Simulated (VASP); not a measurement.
Mg32Si13Ge3, 96 atoms in the cell. The typed cell holds 96 atoms: a = 12.664 Å, b = 12.664 Å, c = 12.664 Å, α = 90.00°, β = 90.00°, γ = 90.00°. 

| Quantity | Value |
| --- | --- |
| Program | VASP 6.6.1 |
| Task | single point |
| Functional | r2SCAN |
| Potentials or basis | VASP PAW PBE potentials, release 64 (Mg, Si, Ge_d) |
| Cutoff | 600 eV |
| k mesh | 1 × 1 × 1, shifted |
| Occupations | fermi-dirac, width 0.05 eV |
| Spin | no spin polarisation |
| Dipole correction | no |
| Further INCAR settings | LREAL = Auto; ALGO = Normal; EDIFF = 1e-06; NBANDS = 212; ISYM = -1 |

Potentials or basis: VASP PAW PBE potentials, release 64 (Mg, Si, Ge_d).

Launch:

```console
$ cat potpaw_PBE.64/Mg/POTCAR potpaw_PBE.64/Si/POTCAR potpaw_PBE.64/Ge_d/POTCAR > POTCAR
$ cp INCAR.step1 INCAR
$ mpirun -np 4 vasp_std > vasp.out
$ cp INCAR.step2 INCAR
$ mpirun -np 4 vasp_std > vasp.out
```

Hardware: 4 MPI ranks on Intel(R) Xeon(R) 6975P-C (Granite Rapids) (shared host).

Estimate the wall time of this run.

It took 12 min on 4 MPI ranks on Intel(R) Xeon(R) 6975P-C (Granite Rapids), on a shared host, peak memory 0.95 GiB a rank. Counts: k points 1.
